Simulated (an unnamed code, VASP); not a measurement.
## MnSi4 in VASP and in the unnamed code

```
Mn Si
1.0
     2.62645    0.00000    0.00000
    -1.31323    2.27458    0.00000
     0.00000    0.00000   12.41338
Mn Si
1 4
Direct
  0.00000 0.00000 0.00000
  0.00000 0.00000 0.40004
  0.00000 0.00000 0.59996
  0.00000 0.00000 0.80427
  0.00000 0.00000 0.19573
```

Alike in both runs: functional PBE; k mesh 18 × 18 × 4; occupations gaussian, width 0.1 eV; collinear spin.

The unnamed code relaxed the structure, and its values are those at the end. VASP's run is a single point on that final structure, the one shown.

|  | VASP | unnamed code |
| --- | --- | --- |
| version | VASP 6.6.1 | unnamed code |
| potentials or method | VASP PAW PBE potentials, release 64 (Mn_pv, Si) | scalar-relativistic, plane waves, PAW |
| plane-wave cutoff (eV) | 520 | 420 |
| valence electrons in the cell | 29 | 31 |

```tsv
	VASP	unnamed code	unnamed code less VASP
gap on the k mesh at the Fermi level (eV)	none	none	-
pressure (GPa)	0.1	0.0	-0.14
net moment per atom (μB)	0.55	0.55	-0.003
size of the moment on the site where the two differ most (μB)	2.59	2.49	-0.103
```

Site moments also hang on the region over which each program counts them. A gap of «none» marks a metal or a gap that the smearing closes. VASP's potentials hold 29 valence electrons a cell and the unnamed code's 31, so a difference there can come from the potentials and not from the codes.

How long it took:

|  | VASP | unnamed code |
| --- | --- | --- |
| wall time | not given | 5.1 min |
| run on | 1 core | 1 thread |
| processor | AMD EPYC 9R14 (Zen 4) | AMD EPYC 7571 |
| launch command | `mpirun -np 1 vasp_std > vasp.out` | `dft run input.yaml --threads 1 --pin off --max-ram 2560MiB --backend cpu --events-out ev --progress --plain --runs-dir out` |

Each time is that of a single run on a shared host, so it is rough. The unnamed code's time covers its whole relaxation, of 5 steps. The unnamed code was a development build.
